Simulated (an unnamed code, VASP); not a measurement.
# CaF3: VASP beside the unnamed code

```
CELL_PARAMETERS angstrom
-1.90778 1.90778 3.08897
1.90778 -1.90778 3.08897
1.90778 1.90778 -3.08897
ATOMIC_POSITIONS crystal
Ca 0.00000 0.00000 0.00000
F 0.75000 0.25000 0.50000
F 0.25000 0.75000 0.50000
F 0.50000 0.50000 0.00000
```

Alike in both runs: task single point; functional r2SCAN; k mesh 12 × 12 × 12; occupations gaussian, width 0.15 eV; collinear spin.

```csv
,VASP,unnamed code
version,VASP 6.6.1,unnamed code
potentials or method,"VASP PAW PBE potentials, release 64 (Ca_sv, F)","scalar-relativistic, plane waves, PAW"
plane-wave cutoff (eV),520,500
valence electrons in the cell,31,31
```

|  | VASP | unnamed code | unnamed code less VASP |
| --- | --- | --- | --- |
| gap on the k mesh at the Fermi level (eV) | none | none | - |
| pressure (GPa) | 0.1 | 0.0 | -0.10 |
| traceless stress, the component that is largest in VASP (GPa) | 0.08 | 0.03 | -0.048 |
| net moment per atom (μB) | 0.25 | 0.25 | 0.000 |
| size of the moment on the site where the two differ most (μB) | 0.59 | 0.65 | +0.053 |

VASP's potentials were made for PBE, not for r2SCAN. Site moments also hang on the region over which each program counts them. A gap of «none» marks a metal or a gap that the smearing closes. The unnamed code's warnings: stability check not made.

Time and hardware:

- unnamed code: 37 s of wall time on 2 threads of an Arm Neoverse V2, started by `dft run input.yaml --threads 2 --pin off --max-ram 5120MiB --backend cpu --events-out ev --progress --plain --runs-dir out`.

Each time is that of a single run on a host shared with other jobs, which can slow it. A time includes anything else that the run computed. The unnamed code was a development build. These times show the scale of the cost.
